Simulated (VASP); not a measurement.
# Ni2C (P4_2/mnm) in VASP: further runs

Ni2C is run at these levels: PBE; tasks: single point, relaxation of cell and atoms.

All numbers are computed with VASP 6.6.1; they aren't measurements. Logs are shortened: lines on timing, memory, paths and dates and some standing lists are left out, and cuts for length are marked.

### 1 The cell of the first run

The structure is tetragonal, space group P4_2/mnm (No. 136). Conventional cell: a = 4.471 Å, b = 4.471 Å, c = 2.911 Å, α = 90.00°, β = 90.00°, γ = 90.00°. Within 2.5 Å of Ni (site symmetry m2m) lie 3 C at 1.91 to 1.92 Å and 1 Ni at 2.48 Å. C (site symmetry mmm) has 6 Ni at 1.91 to 1.92 Å within 2.5 Å.

### 2 Single point, PBE

Input file INCAR:

```
SYSTEM = Ni2C
PREC = Accurate
ENCUT = 520
EDIFF = 1E-6
ISMEAR = 0
SIGMA = 0.1
LREAL = .FALSE.
LASPH = .TRUE.
NELM = 80
ALGO = Normal
ISIF = 2
LWAVE = .FALSE.
LCHARG = .TRUE.
GGA = PE
LELF = .TRUE.
LVHAR = .TRUE.
NBANDS = 33
```

Input file KPOINTS:

```
Automatic mesh
0
G
  8 8 14
  0 0 0
```

Input file POSCAR:

```
Ni2C
1.0
    4.4713618765      0.0000000000      0.0000000000
    0.0000000000      4.4713618765      0.0000000000
    0.0000000000      0.0000000000      2.9114503682
Ni C
4 2
Direct
    0.3041699359      0.3041699359      0.0000000000
    0.1958300641      0.8041699359      0.5000000000
    0.6958300641      0.6958300641      0.0000000000
    0.8041699359      0.1958300641      0.5000000000
    0.0000000000      0.0000000000      0.0000000000
    0.5000000000      0.5000000000      0.5000000000
```

Potentials or basis: VASP PAW PBE potentials, release 64 (Ni, C).

The run is started by

```bash
$ cat potpaw_PBE.64/Ni/POTCAR potpaw_PBE.64/C/POTCAR > POTCAR
$ mpirun -np 1 vasp_std > vasp.out
```

OUTCAR:

```text
SYSTEM = Ni2C
   PREC = Accurate
   ENCUT = 520
   EDIFF = 1E-6
   ISMEAR = 0
   LREAL = .FALSE.
   LASPH = .TRUE.
   NELM = 80
   ISIF = 2
   GGA = PE

 ion  position               nearest neighbor table
   1  0.304  0.304  0.000-   6 1.91   6 1.91   5 1.92   3 2.48   4 2.71   2 2.71   4 2.71   2 2.71
                             2 2.71   2 2.71   4 2.71   4 2.71
   2  0.196  0.804  0.500-   5 1.91   5 1.91   6 1.92   4 2.48   1 2.71   1 2.71   3 2.71   3 2.71
                             1 2.71   1 2.71   3 2.71   3 2.71
   3  0.696  0.696  0.000-   6 1.91   6 1.91   5 1.92   1 2.48   4 2.71   2 2.71   4 2.71   2 2.71
                             4 2.71   4 2.71   2 2.71   2 2.71
   4  0.804  0.196  0.500-   5 1.91   5 1.91   6 1.92   2 2.48   3 2.71   1 2.71   3 2.71   1 2.71
                             3 2.71   3 2.71   1 2.71   1 2.71
   5  0.000  0.000  0.000-   2 1.91   4 1.91   2 1.91   4 1.91   3 1.92   1 1.92
   6  0.500  0.500  0.500-   1 1.91   3 1.91   1 1.91   3 1.91   2 1.92   4 1.92

  LATTYP: Found a simple tetragonal cell.
 ALAT       =     4.4713618765
 C/A-ratio  =     0.6511327977

  Lattice vectors:

 A1 = (   4.4713618765,   0.0000000000,   0.0000000000)
 A2 = (   0.0000000000,   4.4713618765,   0.0000000000)
 A3 = (   0.0000000000,   0.0000000000,   2.9114503682)

Analysis of symmetry for initial positions (statically):
=====================================================================
 Subroutine PRICEL returns:
 Original cell was already a primitive cell.

 Routine SETGRP: Setting up the symmetry group for a
 simple tetragonal supercell.

 Subroutine GETGRP returns: Found 16 space group operations
 (whereof  8 operations were pure point group operations)
 out of a pool of 16 trial point group operations.

The static configuration has the point symmetry D_2h.
 The point group associated with its full space group is D_4h.

Analysis of symmetry for dynamics (positions and initial velocities):
=====================================================================
 Subroutine PRICEL returns:
 Original cell was already a primitive cell.

 Routine SETGRP: Setting up the symmetry group for a
 simple tetragonal supercell.

 Subroutine GETGRP returns: Found 16 space group operations
 (whereof  8 operations were pure point group operations)
 out of a pool of 16 trial point group operations.

The dynamic configuration has the point symmetry D_2h.
 The point group associated with its full space group is D_4h.

 Subroutine INISYM returns: Found 16 space group operations
[... 102 lines left out ...]
   LASPH  =      T    aspherical Exc in radial PAW
   ENCUT  =  520.0 eV  38.22 Ry    6.18 a.u.   8.31  8.31  5.41*2*pi/ulx,y,z
   NELM   =     80;   NELMIN=  2; NELMDL= -5     # of ELM steps
   EDIFF  = 0.1E-05   stopping-criterion for ELM
   LREAL  =      F    real-space projection
[... 7 lines left out ...]
   TEBEG  =    0.0;   TEEND  =   0.0 temperature during run
   PSTRESS=    0.0 pullay stress
   NELECT =      48.0000    total number of electrons
   NUPDOWN=      -1.0000    fix difference up-down
   EMIN   =  10.00;   EMAX   =-10.00  energy-range for DOS
   EFERMI =   0.00;   METHOD = LEGACY
   ISMEAR =     0;   SIGMA  =   0.10  broadening in eV -4-tet -1-fermi 0-gaus
   EFERMI_NEDOS =   21; number of points for ismear=-14 and -15
   IALGO  =     38    algorithm
   IMIX   =      4    mixing-type and parameters
     AMIX     =   0.40;   BMIX     =  1.00
     AMIX_MAG =   1.60;   BMIX_MAG =  1.00
  volume/ion in A,a.u.               =       9.70        65.47
  Fermi-wavevector in a.u.,A,eV,Ry     =   1.535179  2.901067 32.065847  2.356773
  Thomas-Fermi vector in A             =   2.642003
   LORBIT       =      0    0 simple, 1 ext, 2 COOP (PROOUT), +10 PAW based schemes
   GGA     = PE    functional components
   LHFCALC =     F    Hartree Fock is set to
   AEXX    =    0.0000 exact exchange contribution
   IVDW    =     0    specifies the selected vdW correction
   LEPSILON=     F    determine dielectric tensor
   LRPA    =     F    only Hartree local field effects (RPA)
 non-spin polarized calculation
 Gauss-broadening in eV      SIGMA  =   0.10
  energy-cutoff  :      520.00
  volume of cell :       58.21
 maximum number of plane-waves:      1592
 NGX is ok and might be reduce to    36

 number of electron      47.9999981 magnetization

 Free energy of the ion-electron system (eV)
  ---------------------------------------------------
  ext. energy  EPLUGINS =         0.00000000
  ---------------------------------------------------
  free energy    TOTEN  =       -39.17851388 eV

  energy without entropy =      -39.16561095  energy(sigma->0) =      -39.17206241

 E-fermi :   9.3344     XC(G=0): -12.8503

 val. band max:        9.3321238614   @ k =   0.2500   0.0000   0.2143
 cond. band min:       9.3512653183   @ k =   0.1250   0.0000   0.3571
 fundamental gap:      0.0191414569
 Fermi energy:         9.3344328815

 k-point     1 :       0.0000    0.0000    0.0000
  band No.  band energies     occupation
      1      -5.2510      2.00000
      2      -2.7437      2.00000
      3       2.0557      2.00000
      4       2.0557      2.00000
      5       2.9994      2.00000
      6       4.0672      2.00000
[... 853 lines left out ...]
     32      17.5587      0.00000
     33      19.3564      0.00000

 [... further k-points ...]

------------------------ aborting loop because EDIFF is reached ----------------------------------------

  FORCE on cell =-STRESS in cart. coord.  units (eV):
  Direction    XX          YY          ZZ          XY          YZ          ZX
  --------------------------------------------------------------------------------------
  -------------------------------------------------------------------------------------
  Total        0.1304859      0.1304859      0.2204318      0.0000000      0.0000000      0.0000000
  in kB        3.5915755      3.5915755      6.0673047      0.0000000      0.0000000      0.0000000
  external PRESSURE =       4.4168185 kB  Pullay stress =       0.0000000 kB

 VOLUME and BASIS-vectors are now :
 -----------------------------------------------------------------------------
  energy-cutoff  :      520.00
  volume of cell :       58.21
      direct lattice vectors                 reciprocal lattice vectors
     4.471361876  0.000000000  0.000000000     0.223645508  0.000000000  0.000000000
     0.000000000  4.471361876  0.000000000     0.000000000  0.223645508  0.000000000
     0.000000000  0.000000000  2.911450368     0.000000000  0.000000000  0.343471423

 POSITION                                       TOTAL-FORCE (eV/Angst)
 -----------------------------------------------------------------------------------
      1.36005      1.36005      0.00000        -0.008486     -0.008486     -0.000000
      0.87563      3.59573      1.45573         0.008486     -0.008486     -0.000000
      3.11131      3.11131      0.00000         0.008486      0.008486      0.000000
      3.59573      0.87563      1.45573        -0.008486      0.008486      0.000000
      0.00000      0.00000      0.00000         0.000000     -0.000000      0.000000
      2.23568      2.23568      1.45573         0.000000     -0.000000      0.000000
 -----------------------------------------------------------------------------------
    total drift:                                0.000000      0.000000     -0.000000

  FREE ENERGIE OF THE ION-ELECTRON SYSTEM (eV)
  ---------------------------------------------------
  free  energy   TOTEN  =       -39.1785138761 eV

  energy  without entropy=      -39.1656109498  energy(sigma->0) =      -39.17206241
```

Wall time 6.3 min (1 thread of Oxide Virtual Turin-like, shared host); peak memory 0.27 GiB.

What came out:

- Free energy: -39.1785 eV
- Pressure: 0.4 GPa
- Largest force: 0.012 eV/Å
- Band gap on the k mesh: zero (bands 24 and 25 overlap by 0.31 eV)

Forces on the atoms (eV/Å):
```
Ni  -0.008 -0.008  0.000
Ni   0.008 -0.008  0.000
Ni   0.008  0.008  0.000
Ni  -0.008  0.008  0.000
C    0.000  0.000  0.000
C    0.000  0.000  0.000
```

Spin polarisation is off, so any magnetic state and its effect on volume and gap are missing.

### 3 Relaxation of cell and atoms, PBE

This run uses another cell than the first one, of 9.58 Å³/atom.

Input file INCAR:

```
SYSTEM = Ni2C
PREC = Accurate
ENCUT = 600
EDIFF = 1E-6
ISMEAR = 0
SIGMA = 0.1
LREAL = .False.
LASPH = .True.
NELM = 80
ALGO = Normal
ISIF = 3
LWAVE = .False.
LCHARG = .False.
GGA = PE
IBRION = 2
NSW = 100
EDIFFG = -0.01
```

Input file KPOINTS:

```
regular mesh
0
Gamma
  8 8 14
  0 0 0
```

Input file POSCAR:

```
Ni2C
1.0
    4.4680799727      0.0000000000      0.0000000000
    0.0000000000      4.4680799727      0.0000000000
    0.0000000000      0.0000000000      2.8778947843
Ni C
4 2
Direct
    0.3060000000      0.3060000000      0.0000000000
    0.1940000000      0.8060000000      0.5000000000
    0.6940000000      0.6940000000      0.0000000000
    0.8060000000      0.1940000000      0.5000000000
    0.0000000000      0.0000000000      0.0000000000
    0.5000000000      0.5000000000      0.5000000000
```

Potentials or basis: VASP PAW PBE potentials, release 64 (Ni, C).

The run is started by

```bash
$ cat potpaw_PBE.64/Ni/POTCAR potpaw_PBE.64/C/POTCAR > POTCAR
$ mpirun -np 1 vasp_std > vasp.out
```

It took 24 min on 1 thread of Oxide Virtual Turin-like, shared host; peak memory 0.29 GiB.

The run converged. Its results:

```
Free energy                           : -39.1787 eV
Relaxed volume                        : 9.71 Å³/atom
Relaxed cell                          : a = 4.472 Å, b = 4.472 Å, c = 2.914 Å, α = 90.00°, β = 90.00°, γ = 90.00°
Space group after relaxing (to 0.1 Å) : P4_2/mnm (No. 136)
Energy gained by relaxing             : 3.4 meV/atom
Ionic steps                           : 8
Pressure after relaxing               : 0.0 GPa
Largest force after relaxing          : 0.008 eV/Å
Band gap on the k mesh                : zero (bands 24 and 25 overlap by 0.31 eV)
```

Forces in eV/Å, atoms in the order of the input:
```
Ni   0.006  0.006  0.000
Ni  -0.006  0.006  0.000
Ni  -0.006 -0.006  0.000
Ni   0.006 -0.006  0.000
C    0.000  0.000  0.000
C    0.000  0.000  0.000
```

Stress tensor (GPa, compression positive):
```
0.00 0.00 0.00
0.00 0.00 0.00
0.00 0.00 0.07
```

Step by step:
```tsv
step	energy change (eV)	largest force (eV/Å)	pressure (GPa)	volume (Å³)
1	0.0000	0.2604	4.14	57.45
2	-0.0014	0.0673	-4.72	59.53
3	-0.0178	0.0812	-0.53	58.49
4	-0.0201	0.0252	-0.10	58.34
5	-0.0204	0.0006	0.06	58.27
6	-0.0204	0.0073	0.05	58.25
7	-0.0204	0.0098	0.07	58.24
8	-0.0204	0.0079	0.02	58.27
```

Final structure:
```cif
data_structure
_symmetry_space_group_name_H-M 'P 1'
_symmetry_Int_Tables_number 1
_cell_length_a 4.4718
_cell_length_b 4.4718
_cell_length_c 2.9141
_cell_angle_alpha 90.000
_cell_angle_beta 90.000
_cell_angle_gamma 90.000
_cell_volume 58.27
loop_
_atom_site_label
_atom_site_type_symbol
_atom_site_fract_x
_atom_site_fract_y
_atom_site_fract_z
_atom_site_occupancy
Ni1 Ni 0.30401 0.30401 0.00000 1
Ni2 Ni 0.19599 0.80401 0.50000 1
Ni3 Ni 0.69599 0.69599 0.00000 1
Ni4 Ni 0.80401 0.19599 0.50000 1
C1 C 0.00000 0.00000 0.00000 1
C2 C 0.50000 0.50000 0.50000 1
```

Levels at points of the mesh, in eV from the Fermi level:
```
           k point  band 21  band 22  band 23  band 24  band 25  band 26  band 27  band 28
(0.00, 0.00, 0.00)    -1.58    -1.25     0.08     0.08     0.21     0.46     0.84     0.84
(0.50, 0.00, 0.00)    -1.58    -1.58    -1.06    -1.06     0.59     0.59     2.43     2.43
(0.50, 0.50, 0.00)    -1.87    -1.87    -1.76    -1.76     2.24     2.24     2.68     2.68
(0.00, 0.00, 0.50)    -1.51    -1.51    -0.33    -0.33     0.38     0.38     0.52     0.52
(0.50, 0.00, 0.50)    -1.56    -1.56    -1.04    -1.04     0.45     0.45     1.03     1.03
(0.50, 0.50, 0.50)    -1.76    -1.76    -1.22    -1.22     0.16     0.16     0.81     0.81
```

The gap in the log of VASP goes by the Fermi energy; the results here count the filled bands.